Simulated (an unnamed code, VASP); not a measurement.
MoS2: VASP beside the unnamed code

The input INCAR:

```
PREC = Accurate
ENCUT = 400
EDIFF = 1E-6
ISMEAR = 0
SIGMA = 0.04
LREAL = False
LASPH = True
NELM = 120
ALGO = Normal
ISIF = 2
LWAVE = False
LCHARG = True
LDIPOL = True
IDIPOL = 3
DIPOL = 0.5 0.5 0.380
GGA = PS
IVDW = 12
LELF = True
LVHAR = True
LVACPOTAV = True
NBANDS = 20
GGA_COMPAT = False
NELMDL = -8
```

Contents of KPOINTS:

```
regular mesh
0
Gamma
  12 12 1
```

POSCAR

```
MoS2
1.0
    3.1462484848      0.0000000000      0.0000000000
   -1.5731242424      2.7247311145      0.0000000000
    0.0000000000      0.0000000000     24.5200000000
S Mo
2 1
Direct
    0.6666666667      0.3333333333      0.3169087315
    0.6666666667      0.3333333333      0.4434756765
    0.3333333333      0.6666666667      0.3802031198
```

Input for the unnamed code:

```yaml
crystal:
  lattice:
    - [3.1462484848, 0.0, 0.0]
    - [-1.5731242424, 2.7247311145, 0.0]
    - [0.0, 0.0, 24.52]
  atoms:
    - { symbol: S, position: [0.6666666667, 0.3333333333, 0.3169087315] }
    - { symbol: Mo, position: [0.3333333333, 0.6666666667, 0.3802031198] }
    - { symbol: S, position: [0.6666666667, 0.3333333333, 0.4434756765] }
basis:
  ecutwfc: 420
kpoints:
  mp_grid: { grid: [12, 12, 1] }
hamiltonian:
  xc: pbesol
  dispersion: d3bj
  pseudopotentials: { kind: paw, paw: { folder: soft_1 } }
scf:
  occupations: { method: gaussian, width: 0.04 }
  n_extra_bands: 7
  max_iter: 160
output:
  forces: true
  eigenvalues: true
  write_density: true
  write_potential: true
  elf: true
  volumetric_format: npy
efield:
  axis: 3
  dipole_correction: true
```

Alike in both runs: task single point; functional PBEsol; dispersion D3(BJ); k mesh 12 × 12 × 1; occupations gaussian, width 0.04 eV; no spin polarisation.

```csv
,VASP,unnamed code
version,VASP 6.6.1,unnamed code
potentials or method,"VASP PAW PBE potentials, release 64 (S, Mo_sv)","scalar-relativistic, plane waves, PAW"
plane-wave cutoff (eV),400,420
valence electrons in the cell,26,26
```

VASP gave:

| Property | Result |
| --- | --- |
| gap on the k mesh at the Fermi level (eV) | 1.78 |
| least direct gap on the mesh (eV) | 1.78 |
| rms of the force components (eV/Å) | 0.021 |

Question: What did the unnamed code give for the same quantities?

Answer: gap on the k mesh at the Fermi level (eV): 1.78; least direct gap on the mesh (eV): 1.78; rms of the force components (eV/Å): 0.020.

VASP's potentials were made for PBE, not for PBEsol, and the unnamed code warns of the same on its side. The unnamed code's warnings: xc potential rough in thin density.

How long it took:

|  | VASP | unnamed code |
| --- | --- | --- |
| wall time | not given | 3.4 s |
| run on | 1 core | 2 threads |
| processor | Intel Xeon 8259CL | Intel Xeon 6975P-C (Granite Rapids) |
| launch command | `mpirun -np 1 vasp_std > vasp.out` | `dft run input.yaml --threads 2 --pin off --max-ram 5120MiB --backend cpu --events-out ev --progress --plain --runs-dir out` |

Each run was timed once on a host shared with other jobs, which can slow it. A run may also have computed things that aren't shown. The unnamed code was a development build.
